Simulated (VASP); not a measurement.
Set up this calculation in VASP 6.6.1, as the native input.

```yaml
Task: single point
Functional: LDA
Potentials_or_basis: VASP PAW LDA potentials, release 64 (Si)
Cutoff: 500 eV
k_mesh: 12 × 12 × 12
Occupations: gaussian, width 0.02 eV
Spin: no spin polarisation
Dipole_correction: no
Further_INCAR_settings: ALGO = Normal; EDIFF = 1e-06; NBANDS = 11
```

The structure of Si lies in POSCAR:

```
Si
1.0
    0.0000000000      2.7009735899      2.7009735899
    2.7009735899      0.0000000000      2.7009735899
    2.7009735899      2.7009735899      0.0000000000
Si
2
Direct
    0.5000000000      0.5000000000      0.5000000000
    0.7500000000      0.7500000000      0.7500000000
```

The input as run:

INCAR

```
SYSTEM = Si
ALGO = Normal ; EDIFF = 1E-6
ENCUT = 500 ; GGA_COMPAT = .FALSE.
ISIF = 2 ; ISMEAR = 0
LASPH = .TRUE. ; LCHARG = .TRUE.
LELF = .TRUE. ; LREAL = .FALSE.
LVHAR = .TRUE. ; LWAVE = .FALSE.
NBANDS = 11 ; NELM = 120
PREC = Accurate ; SIGMA = 0.02
```

KPOINTS

```
k-points
0
G
  12 12 12
  0 0 0
```

Potentials or basis: VASP PAW LDA potentials, release 64 (Si).

Run with:

```bash
$ cat potpaw_LDA.64/Si/POTCAR > POTCAR
$ mpirun -np 1 vasp_std > vasp.out
```

It gave:

```yaml
Pressure: 0.0 GPa
Band_gap_on_the_k_mesh: 0.44 eV (least direct gap 2.53 eV)
```

Run time: 16 s on 1 thread of Intel Xeon 8481C, on a shared host, peak memory 0.14 GiB.
